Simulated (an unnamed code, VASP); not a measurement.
Two plane-wave programs on Sb

The input INCAR:

```
PREC = Accurate ; ENCUT = 600
EDIFF = 1E-7 ; ISMEAR = -1
SIGMA = 0.1 ; LREAL = False
LASPH = True ; NELM = 100
ALGO = Normal ; ISIF = 3
LWAVE = False ; LCHARG = False
GGA = PE ; IBRION = 2
NSW = 80 ; EDIFFG = -0.01
```

File KPOINTS:

```
Automatic mesh
0
Gamma
  8 8 8
```

File POSCAR:

```
Sb
1.0
    0.0000000000      3.3230904857      3.3230904857
    3.3230904857      0.0000000000      3.3230904857
    3.3230904857      3.3230904857      0.0000000000
Sb
2
Direct
    0.1250000000      0.1250000000      0.1250000000
    0.8750000000      0.8750000000      0.8750000000
```

Input for the unnamed code:

```yaml
crystal:
  lattice:
    - [0.0, 3.3230904857, 3.3230904857]
    - [3.3230904857, 0.0, 3.3230904857]
    - [3.3230904857, 3.3230904857, 0.0]
  atoms:
    - { symbol: Sb, position: [0.125, 0.125, 0.125] }
    - { symbol: Sb, position: [0.875, 0.875, 0.875] }
hamiltonian:
  xc: pbe
  pseudopotentials:
    kind: paw
    paw:
      Sb: "pseudopotentials/Sb.paw"
basis:
  ecutwfc: 420
  fft_grid_basis: typed
kpoints:
  mp_grid: { grid: [8, 8, 8], shift: [0, 0, 0] }
magnetization:
  spin_polarized: false
scf:
  occupations: { method: fermi_dirac, width: 0.1 }
relax:
  max_steps: 60
  f_tol: 0.01
  cell: {}
output:
  write_density: true
  write_potential: true
  elf: true
  volumetric_format: npy
```

Alike in both runs: task relaxation of cell and atoms; functional PBE; k mesh 8 × 8 × 8; occupations fermi-dirac, width 0.1 eV; no spin polarisation.

|  | VASP | unnamed code |
| --- | --- | --- |
| version | VASP 6.6.1 | unnamed code |
| potentials or method | VASP PAW PBE potentials, release 64 (Sb), cutoff 600 eV | plane waves (420 eV) with PAW, scalar-relativistic |
| valence electrons in the cell | 10 | 30 |

The unnamed code gave:

- relaxed volume (Å³/atom): 42.82
- relaxed cell length with the largest relative difference (Å): 4.948

Problem. Which values does VASP return?

Solution. Relaxed volume (Å³/atom): 42.79; relaxed cell length with the largest relative difference (Å): 4.947.

VASP's potentials hold 10 valence electrons a cell and the unnamed code's 30, so a difference there can come from the potentials and not from the codes.

Spin-orbit coupling is off throughout. Noted on VASP's run: the volume moved by over 15 %.

How long it took:

- unnamed code: 18 s of wall time on 1 thread of an Intel Xeon Platinum 8259CL (Skylake/Cascade Lake), started by `dft run input.yaml --threads 1 --pin off --max-ram 3584MiB --backend cpu --events-out ev --progress --plain --runs-dir out`.

Each time is that of a single run on a shared host, so it is rough. The unnamed code's time covers its whole relaxation, of 5 steps. The unnamed code was a development build.
